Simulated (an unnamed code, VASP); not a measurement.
## Two plane-wave programs on Si

Contents of INCAR:

```
PREC = Accurate
ENCUT = 520
EDIFF = 1E-7
ISMEAR = 0
SIGMA = 0.05
LREAL = F
LASPH = T
NELM = 60
ALGO = Normal
ISIF = 2
LWAVE = F
LCHARG = F
GGA = PE
NBANDS = 26
```

KPOINTS

```
regular mesh
0
Gamma
  10 10 4
```

Contents of POSCAR:

```
Si
1.0
    0.0000000000      0.0000000000      3.8608359371
    3.3455832253     -3.3455832253     -1.9304179686
    6.6911664507      6.6911664507      0.0000000000
Si
8
Direct
   -0.0040206167      0.0000000000      0.1786105076
    0.5040206167      0.0000000000      0.6786105076
    0.5040206167      0.0000000000      0.3213894924
   -0.0040206167      0.0000000000      0.8213894924
    0.7772539728      0.6427789847      0.0000000000
    0.3655250119      0.6427789847      0.5000000000
    0.1344749881      0.3572210153      0.0000000000
    0.7227460272      0.3572210153      0.5000000000
```

Input for the unnamed code:

```yaml
crystal:
  lattice:
    - [0.0, 0.0, 3.8608359371]
    - [3.3455832253, -3.3455832253, -1.9304179686]
    - [6.6911664507, 6.6911664507, 0.0]
  atoms:
    - { symbol: Si, position: [-0.0040206167, 0.0, 0.1786105076] }
    - { symbol: Si, position: [0.5040206167, 0.0, 0.6786105076] }
    - { symbol: Si, position: [0.5040206167, 0.0, 0.3213894924] }
    - { symbol: Si, position: [-0.0040206167, 0.0, 0.8213894924] }
    - { symbol: Si, position: [0.7772539728, 0.6427789847, 0.0] }
    - { symbol: Si, position: [0.3655250119, 0.6427789847, 0.5] }
    - { symbol: Si, position: [0.1344749881, 0.3572210153, 0.0] }
    - { symbol: Si, position: [0.7227460272, 0.3572210153, 0.5] }
basis:
  ecutwfc: 420
kpoints:
  mp_grid: { grid: [10, 10, 4] }
hamiltonian:
  xc: pbe
  pseudopotentials: { kind: paw, paw: { folder: soft_1 } }
scf:
  occupations: { method: gaussian, width: 0.05 }
output:
  forces: true
  stress: true
  eigenvalues: true
```

Change from the starting cell: mode 4 frozen in at -0.170 Å and mode 7 at +0.000 Å (largest displacements).

Alike in both runs: task single point; functional PBE; k mesh 10 × 10 × 4; occupations gaussian, width 0.05 eV; no spin polarisation.

```csv
,VASP,unnamed code
version,VASP 6.6.1,unnamed code
potentials or method,"VASP PAW PBE potentials, release 64 (Si)","scalar-relativistic, plane waves, PAW"
plane-wave cutoff (eV),520,420
valence electrons in the cell,32,32
```

|  | VASP | unnamed code | unnamed code less VASP |
| --- | --- | --- | --- |
| gap on the k mesh at the Fermi level (eV) | 0.22 | 0.22 | +0.001 |
| least direct gap on the mesh (eV) | 0.43 | 0.44 | +0.001 |
| pressure (GPa) | -0.2 | -0.2 | +0.06 |
| traceless stress, the component that is largest in VASP (GPa) | 0.07 | 0.07 | 0.000 |
| rms of the force components (eV/Å) | 0.121 | 0.120 | -0.0006 |

Atom by atom the forces differ by 0.001 eV/Å (rms over components). With one functional, cell and mesh, what is left measures potentials, basis and numerics.

Time and hardware:

|  | unnamed code | VASP |
| --- | --- | --- |
| wall time | 22 s | not given |
| run on | 2 threads | 1 core |
| processor | Arm Neoverse N1 | Intel Xeon 6975P-C (Granite Rapids) |
| launch command | `dft run input.yaml --threads 2 --pin off --max-ram 4096MiB --backend cpu --events-out ev --progress --plain --runs-dir out` | `mpirun -np 1 vasp_std > vasp.out` |

Each run was timed once on a shared host, so it is rough. A time includes anything else that the run computed. The unnamed code was a development build. These times show the scale of the cost.
